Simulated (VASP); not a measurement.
Input of a VASP 6.6.1 run:

The input INCAR:

```
SYSTEM = C
PREC     = Accurate       ! precision mode
ENCUT    = 520            ! plane-wave cutoff, eV
EDIFF    = 1E-6           ! SCF threshold, eV
ISMEAR   = 0              ! smearing method
SIGMA    = 0.1            ! smearing width, eV
LREAL    = .False.        ! projectors in reciprocal space
LASPH    = .True.         ! aspherical terms in the spheres
NELM     = 80             ! most SCF steps
ALGO     = Normal         ! electronic algorithm
ISIF     = 2              ! what is computed and relaxed
LWAVE    = .False.        ! write WAVECAR
LCHARG   = .True.         ! write CHGCAR
LELF     = .True.         ! ELF
LVHAR    = .True.       
NBANDS   = 26             ! bands
```

Contents of KPOINTS:

```
regular mesh
0
Gamma
  14 8 6
  0 0 0
```

The input POSCAR:

```
C
1.0
    2.4210942156      0.0000000000      0.0000000000
    0.0000000000      4.1911382240      0.0000000000
    0.0000000000      0.0000000000      6.6961416439
C
8
Direct
    0.5000000000      0.6666798439      0.5000000000
    0.0000000000      0.8333201561      0.5000000000
    0.5000000000      0.1666798439      0.0000000000
    0.0000000000      0.3333201561      0.0000000000
    0.0000000000      0.6666798439      0.0000000000
    0.5000000000      0.8333201561      0.0000000000
    0.0000000000      0.1666798439      0.5000000000
    0.5000000000      0.3333201561      0.5000000000
```

Potentials or basis: VASP PAW LDA potentials, release 64 (C).

Command:

```bash
$ cat potpaw_LDA.64/C/POTCAR > POTCAR
$ mpirun -np 1 vasp_std > vasp.out
```

Question: Predict the pressure.

Answer: 9.9 GPa.

Question: What does it give for the band gap on the k mesh?

Answer: Zero (bands 16 and 17 overlap by 0.20 eV).

Question: Predict the largest force.

Answer: 0.004 eV/Å.

Forces in eV/Å, atoms in the order of the input:
```
C    0.000 -0.004  0.000
C    0.000  0.004  0.000
C    0.000 -0.004  0.000
C    0.000  0.004  0.000
C    0.000 -0.004  0.000
C    0.000  0.004  0.000
C    0.000 -0.004  0.000
C    0.000  0.004  0.000
```

Caveat: the cell differs from its parent crystal (biaxial strain in the a-b plane: -1.0 %, then relaxed in part); the stress differs along the axes, from -0 to 15 GPa.

Cost: the LDA single point behind this (8 atoms in its input) took 95 s of wall time on one MPI rank of Intel Xeon 6975P-C (Granite Rapids). The host was shared, so the time is rough.
